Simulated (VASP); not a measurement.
# V (Im-3m) in VASP: single point with PBE

Aim: the single point of V with PBE.

All numbers are computed with VASP 6.6.1; they aren't measurements. Logs are shortened: lines on timing, memory, paths and dates and some standing lists are left out, and cuts for length are marked.

## 1. The cell of the first run

Symmetry: Im-3m, No. 229, cubic system. Conventional cell: a = 3.020 Å, b = 3.020 Å, c = 3.020 Å, α = 90.00°, β = 90.00°, γ = 90.00°. V (site symmetry m-3m) has 14 V at 2.62 to 3.02 Å within 3.5 Å.

## 2. Single point, PBE, collinear spin, ferromagnetic start

Input file INCAR:

```
SYSTEM = V
ALGO     = Normal         ! electronic algorithm
EDIFF    = 1E-6           ! SCF threshold, eV
ENCUT    = 500            ! plane-wave cutoff, eV
GGA      = PE             ! functional
GGA_COMPAT= .FALSE.      
ISIF     = 2              ! what is computed and relaxed
ISMEAR   = -1             ! smearing method
ISPIN    = 2              ! spin polarisation
LASPH    = .TRUE.         ! aspherical terms in the spheres
LCHARG   = .TRUE.         ! write CHGCAR
LELF     = .TRUE.         ! ELF
LMAXMIX  = 4              ! l up to which the mixer works
LORBIT   = 11             ! projections on sites
LREAL    = .FALSE.        ! projectors in reciprocal space
LVHAR    = .TRUE.       
LWAVE    = .FALSE.        ! write WAVECAR
MAGMOM   = 2              ! initial moments
NBANDS   = 16             ! bands
NELM     = 200            ! most SCF steps
PREC     = Accurate       ! precision mode
SIGMA    = 0.1            ! smearing width, eV
```

Input file KPOINTS:

```
k-points
0
G
  11 11 11
  0 0 0
```

Input file POSCAR:

```
V
1.0
   -1.5101600000      1.5101600000      1.5101600000
    1.5101600000     -1.5101600000      1.5101600000
    1.5101600000      1.5101600000     -1.5101600000
V
1
Direct
    0.0000000000      0.0000000000      0.0000000000
```

Potentials or basis: VASP PAW PBE potentials, release 64 (V_sv).

On the command line:

```console
> cat potpaw_PBE.64/V_sv/POTCAR > POTCAR
> mpirun -np 1 vasp_std > vasp.out
```

OUTCAR:

```text
SYSTEM = V
   EDIFF = 1E-6
   ENCUT = 500
   GGA = PE
   ISIF = 2
   ISMEAR = -1
   ISPIN = 2
   LASPH = .TRUE.
   LORBIT = 11
   LREAL = .FALSE.
   NELM = 200
   PREC = Accurate

 ion  position               nearest neighbor table
   1  0.000  0.000  0.000-

  LATTYP: Found a body centered cubic cell.
 ALAT       =     3.0203200000

  Lattice vectors:

 A1 = (  -1.5101600000,   1.5101600000,   1.5101600000)
 A2 = (   1.5101600000,  -1.5101600000,   1.5101600000)
 A3 = (   1.5101600000,   1.5101600000,  -1.5101600000)

Analysis of symmetry for initial positions (statically):
=====================================================================
 Subroutine PRICEL returns:
 Original cell was already a primitive cell.

 Routine SETGRP: Setting up the symmetry group for a
 body centered cubic supercell.

 Subroutine GETGRP returns: Found 48 space group operations
 (whereof 48 operations were pure point group operations)
 out of a pool of 48 trial point group operations.

The static configuration has the point symmetry O_h .

Analysis of symmetry for dynamics (positions and initial velocities):
=====================================================================
 Subroutine PRICEL returns:
 Original cell was already a primitive cell.

 Routine SETGRP: Setting up the symmetry group for a
 body centered cubic supercell.

 Subroutine GETGRP returns: Found 48 space group operations
 (whereof 48 operations were pure point group operations)
 out of a pool of 48 trial point group operations.

The dynamic configuration has the point symmetry O_h .

Analysis of structural, dynamic, and magnetic symmetry:
=====================================================================
 Subroutine PRICEL returns:
 Original cell was already a primitive cell.

 Routine SETGRP: Setting up the symmetry group for a
 body centered cubic supercell.

 Subroutine GETGRP returns: Found 48 space group operations
 (whereof 48 operations were pure point group operations)
 out of a pool of 48 trial point group operations.

The overall configuration has the point symmetry O_h .

 Subroutine INISYM returns: Found 48 space group operations
 (whereof 48 operations are pure point group operations),
 and found     1 'primitive' translations

----------------------------------------------------------------------------------------

                                     Primitive cell

  volume of cell :      13.7762

  direct lattice vectors                    reciprocal lattice vectors
    -1.510160000  1.510160000  1.510160000     0.000000000  0.331090745  0.331090745
     1.510160000 -1.510160000  1.510160000     0.331090745  0.000000000  0.331090745
     1.510160000  1.510160000 -1.510160000     0.331090745  0.331090745  0.000000000

  length of vectors
     2.615673848  2.615673848  2.615673848     0.468233022  0.468233022  0.468233022

  position of ions in fractional coordinates (direct lattice)
     0.000000000  0.000000000  0.000000000

  ion indices of the primitive-cell ions
   primitive index   ion index
                 1           1

----------------------------------------------------------------------------------------

 KPOINTS: k-points

Automatic generation of k-mesh.
 Grid dimensions read from file:
 generate k-points for:   11   11   11

 Generating k-lattice:

  Cartesian coordinates                     Fractional coordinates (reciprocal lattice)
     0.000000000  0.030099159  0.030099159     0.090909091  0.000000000  0.000000000
     0.030099159  0.000000000  0.030099159     0.000000000  0.090909091  0.000000000
     0.030099159  0.030099159  0.000000000     0.000000000  0.000000000  0.090909091

  Length of vectors
     0.042566638  0.042566638  0.042566638

  Shift w.r.t. Gamma in fractional coordinates (k-lattice)
     0.000000000  0.000000000  0.000000000

 Subroutine IBZKPT returns following result:
 ===========================================

 Found     56 irreducible k-points:

 Following reciprocal coordinates:
            Coordinates               Weight
  0.000000  0.000000  0.000000      1.000000
  0.090909  0.000000  0.000000     12.000000
  0.181818  0.000000  0.000000     12.000000
  0.272727  0.000000  0.000000     12.000000
  0.363636  0.000000  0.000000     12.000000
  0.454545  0.000000  0.000000     12.000000
[... 16 lines left out ...]
  0.272727  0.181818  0.090909     48.000000
  0.363636  0.181818  0.090909     24.000000
 [... further k-points ...]
   k-points           NKPTS =     56   k-points in BZ     NKDIM =     56   number of bands    NBANDS=     16
   number of dos      NEDOS =    301   number of ions     NIONS =      1
   total plane-waves  NPLWV =   8000
   dimension x,y,z NGX =    20 NGY =   20 NGZ =   20
   dimension x,y,z NGXF=    40 NGYF=   40 NGZF=   40
   ions per type =               1
   NGX,Y,Z   is equivalent  to a cutoff of  12.71, 12.71, 12.71 a.u.
   NGXF,Y,Z  is equivalent  to a cutoff of  25.42, 25.42, 25.42 a.u.
 SYSTEM =  V
   PREC   = accura    normal or accurate (medium, high low for compatibility)
   ISTART =      0    job   : 0-new  1-cont  2-samecut
   ICHARG =      2    charge: 1-file 2-atom 10-const
   ISPIN  =      2    spin polarized calculation?
   LNONCOLLINEAR =      F non collinear calculations
   LSORBIT =      F    spin-orbit coupling
   LASPH  =      T    aspherical Exc in radial PAW
   ENCUT  =  500.0 eV  36.75 Ry    6.06 a.u.   4.77  4.77  4.77*2*pi/ulx,y,z
   NELM   =    200;   NELMIN=  2; NELMDL= -5     # of ELM steps
   EDIFF  = 0.1E-05   stopping-criterion for ELM
   LREAL  =      F    real-space projection
   EDIFFG = 0.1E-04   stopping-criterion for IOM
   NSW    =      0    number of steps for IOM
   IBRION =     -1    ionic relax: 0-MD 1-quasi-New 2-CG
   NFREE  =      0    steps in history (QN), initial steepest desc. (CG)
   ISIF   =      2    stress and relaxation
   ISYM   =      2    0-nonsym 1-usesym 2-fastsym
   POTIM  = 0.5000    time-step for ionic-motion
   TEBEG  =    0.0;   TEEND  =   0.0 temperature during run
   PSTRESS=    0.0 pullay stress
   NELECT =      13.0000    total number of electrons
   NUPDOWN=      -1.0000    fix difference up-down
   EMIN   =  10.00;   EMAX   =-10.00  energy-range for DOS
   EFERMI =   0.00;   METHOD = LEGACY
   ISMEAR =    -1;   SIGMA  =   0.10  broadening in eV -4-tet -1-fermi 0-gaus
   EFERMI_NEDOS =   21; number of points for ismear=-14 and -15
   IALGO  =     38    algorithm
   IMIX   =      4    mixing-type and parameters
     AMIX     =   0.40;   BMIX     =  1.00
     AMIX_MAG =   1.60;   BMIX_MAG =  1.00
  volume/ion in A,a.u.               =      13.78        92.97
  Fermi-wavevector in a.u.,A,eV,Ry     =   1.605756  3.034440 35.081990  2.578454
  Thomas-Fermi vector in A             =   2.702052
   LORBIT       =     11    0 simple, 1 ext, 2 COOP (PROOUT), +10 PAW based schemes
   GGA     = PE    functional components
   LHFCALC =     F    Hartree Fock is set to
   AEXX    =    0.0000 exact exchange contribution
   IVDW    =     0    specifies the selected vdW correction
   LEPSILON=     F    determine dielectric tensor
   LRPA    =     F    only Hartree local field effects (RPA)
 spin polarized calculation
  energy-cutoff  :      500.00
  volume of cell :       13.78
 maximum number of plane-waves:       370
   NGX =  9   NGY =  9   NGZ =  9

 number of electron      12.9999994 magnetization       0.0004483

 Free energy of the ion-electron system (eV)
  ---------------------------------------------------
  ext. energy  EPLUGINS =         0.00000000
  ---------------------------------------------------
  free energy    TOTEN  =        -9.01701403 eV

  energy without entropy =       -8.95797237  energy(sigma->0) =       -8.98749320

 E-fermi :   9.4461     XC(G=0): -12.7828

 val. band max:        9.4108490895   @ k =   0.3636   0.1818   0.0000
 cond. band min:       9.5024265781   @ k =  -0.1818   0.2727   0.0909
 fundamental gap:      0.0915774886
 Fermi energy:         9.4461080554

 spin component 1

 k-point     1 :       0.0000    0.0000    0.0000
  band No.  band energies     occupation
      1     -54.3134      1.00000
      2     -27.6497      1.00000
      3     -27.6497      1.00000
      4     -27.6497      1.00000
      5       2.8931      1.00000
      6       9.8387      0.01934
[... 8 lines left out ...]
     15      36.5899      0.00000
     16      40.6743      0.00000

 k-point     2 :       0.0909    0.0000    0.0000
  band No.  band energies     occupation
      1     -54.2992      1.00000
      2     -27.7187      1.00000
      3     -27.6708      1.00000
      4     -27.6500      1.00000
      5       3.2175      1.00000
      6       9.7039      0.07056
[... 8 lines left out ...]
     15      37.0603      0.00000
     16      38.0917      0.00000
[... 387 lines left out ...]
      5       7.4255      1.00000
      6       8.2610      0.99999
[... 8 lines left out ...]
     15      38.6295      0.00000
     16      41.0422      0.00000

 k-point    24 :       0.3636    0.1818    0.0909
  band No.  band energies     occupation
      1     -54.1232      1.00000
      2     -28.3350      1.00000
      3     -28.0218      1.00000
      4     -27.7829      1.00000
      5       7.4161      1.00000
      6       8.2120      1.00000
[... 8 lines left out ...]
     15      38.5470      0.00000
     16      41.1552      0.00000

 [... further k-points ...]

 spin component 2

 k-point     1 :       0.0000    0.0000    0.0000
  band No.  band energies     occupation
      1     -54.3130      1.00000
      2     -27.6493      1.00000
      3     -27.6493      1.00000
      4     -27.6493      1.00000
      5       2.8933      1.00000
      6       9.8391      0.01927
[... 8 lines left out ...]
     15      36.5901      0.00000
     16      40.6747      0.00000

 k-point     2 :       0.0909    0.0000    0.0000
  band No.  band energies     occupation
      1     -54.2988      1.00000
      2     -27.7184      1.00000
      3     -27.6705      1.00000
      4     -27.6496      1.00000
      5       3.2177      1.00000
      6       9.7043      0.07029
[... 8 lines left out ...]
     15      37.0605      0.00000
     16      38.0920      0.00000
[... 387 lines left out ...]
      5       7.4258      1.00000
      6       8.2614      0.99999
[... 8 lines left out ...]
     15      38.6298      0.00000
     16      41.0425      0.00000

 k-point    24 :       0.3636    0.1818    0.0909
  band No.  band energies     occupation
      1     -54.1228      1.00000
      2     -28.3346      1.00000
      3     -28.0214      1.00000
      4     -27.7825      1.00000
      5       7.4164      1.00000
      6       8.2124      1.00000
[... 8 lines left out ...]
     15      38.5473      0.00000
     16      41.1555      0.00000

 [... further k-points ...]

------------------------ aborting loop because EDIFF is reached ----------------------------------------

  FORCE on cell =-STRESS in cart. coord.  units (eV):
  Direction    XX          YY          ZZ          XY          YZ          ZX
  --------------------------------------------------------------------------------------
  -------------------------------------------------------------------------------------
  Total       -0.3104441     -0.3104441     -0.3104441      0.0000000      0.0000000     -0.0000000
  in kB      -36.1048138    -36.1048138    -36.1048138      0.0000000      0.0000000     -0.0000000
  external PRESSURE =     -36.1048138 kB  Pullay stress =       0.0000000 kB

 VOLUME and BASIS-vectors are now :
 -----------------------------------------------------------------------------
  energy-cutoff  :      500.00
  volume of cell :       13.78
      direct lattice vectors                 reciprocal lattice vectors
    -1.510160000  1.510160000  1.510160000     0.000000000  0.331090745  0.331090745
     1.510160000 -1.510160000  1.510160000     0.331090745  0.000000000  0.331090745
     1.510160000  1.510160000 -1.510160000     0.331090745  0.331090745  0.000000000

 POSITION                                       TOTAL-FORCE (eV/Angst)
 -----------------------------------------------------------------------------------
      0.00000      0.00000      0.00000         0.000000      0.000000     -0.000000
 -----------------------------------------------------------------------------------
    total drift:                                0.000000     -0.000000      0.000000

  FREE ENERGIE OF THE ION-ELECTRON SYSTEM (eV)
  ---------------------------------------------------
  free  energy   TOTEN  =        -9.0170140319 eV

  energy  without entropy=       -8.9579723675  energy(sigma->0) =       -8.98749320

 total charge

# of ion       s       p       d       tot
------------------------------------------
    1        2.335   6.215   3.064  11.613

 magnetization (x)

# of ion       s       p       d       tot
------------------------------------------
    1        0.000   0.000   0.000   0.000
```

Run time: 34 s. Hardware: 1 thread of Intel Xeon 8481C, shared host; peak memory 0.14 GiB.

What came out:

```
Free energy                                           : -9.0170 eV
Pressure                                              : -3.6 GPa
Net moment                                            : 0.00 μB per cell
Valence electrons inside the program's atomic spheres : V 11.61
```

Caveat: the cell stands under tension; the moments typed at the start vanished in this run.
